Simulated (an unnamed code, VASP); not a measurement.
Two plane-wave programs on H6C2SO

```xyz
40
Lattice="5.2764 0.0000 -0.0068 0.0000 6.7651 0.0000 -0.9654 0.0000 11.0071" Properties=species:S:1:pos:R:3 pbc="T T T"
H     1.2390    6.2284    0.3650
H     3.5547    2.8459    5.1317
H     3.0720    0.5367   10.6352
H     0.7563    3.9192    5.8686
H     1.1953    5.4959    2.0283
H     3.5984    2.1134    3.4685
H     3.1156    1.2691    8.9720
H     0.7126    4.6516    7.5318
H     2.6241    6.4655    1.5150
H     2.1696    3.0830    3.9817
H     1.6869    0.2996    9.4852
H     2.1413    3.6821    7.0186
H     1.1379    1.9838   -0.0633
H     3.6558    5.3664    5.5600
H     3.1731    4.7812   11.0635
H     0.6552    1.3987    5.4403
H     1.0441    3.2246    1.2525
H     3.7496    6.6071    4.2443
H     3.2668    3.5404    9.7478
H     0.5614    0.1579    6.7560
H     2.5332    2.2311    1.0584
H     2.2605    5.6136    4.4384
H     1.7778    4.5340    9.9419
H     2.0505    1.1515    6.5619
C     1.5382    6.3395    1.4161
C     3.2555    2.9570    4.0806
C     2.7728    0.4255    9.5842
C     1.0555    3.8080    6.9197
C     1.4404    2.2475    0.9574
C     3.3533    5.6300    4.5393
C     2.8706    4.5175   10.0428
C     0.9577    1.1350    6.4610
S     0.7601    1.0372    2.1182
S     4.0336    4.4197    3.3785
S     3.5509    5.7279    8.8821
S     0.2774    2.3454    7.6217
O     4.5461    0.9305    1.8171
O     0.2476    4.3130    3.6797
O    -0.2351    5.8345    9.1832
O     4.0634    2.4520    7.3206
```

Alike in both runs: functional PBE; dispersion D3(BJ); k mesh 4 × 4 × 2; occupations gaussian, width 0.02 eV; no spin polarisation.

The unnamed code relaxed the structure, and its values are those at the end. VASP's run is a single point on that final structure, the one shown.

```csv
,VASP,unnamed code
version,VASP 6.6.1,unnamed code
potentials or method,"VASP PAW PBE potentials, release 64 (H, C, S, O)","scalar-relativistic, plane waves, PAW"
plane-wave cutoff (eV),520,420
valence electrons in the cell,104,104
```

The unnamed code gave:

| Property | Result |
| --- | --- |
| gap on the k mesh at the Fermi level (eV) | 4.19 |
| least direct gap on the mesh (eV) | 4.19 |
| pressure (GPa) | 0.0 |
| rms of the force components (eV/Å) | 0.001 |

Problem. What did VASP give for the same quantities?

Solution. gap on the k mesh at the Fermi level (eV): 4.19; least direct gap on the mesh (eV): 4.19; pressure (GPa): -0.3; rms of the force components (eV/Å): 0.033.

Cost of the runs:

- unnamed code: 76 s of wall time on 8 threads of an Arm Neoverse V2, started by `dft run input.yaml --threads 8 --pin off --max-ram 22528MiB --backend cpu --events-out ev --progress --plain --runs-dir out`.

Each run was timed once on a shared host, so it is rough. The unnamed code's time covers its whole relaxation, of 11 steps. The unnamed code was a development build. These times show the scale of the cost.
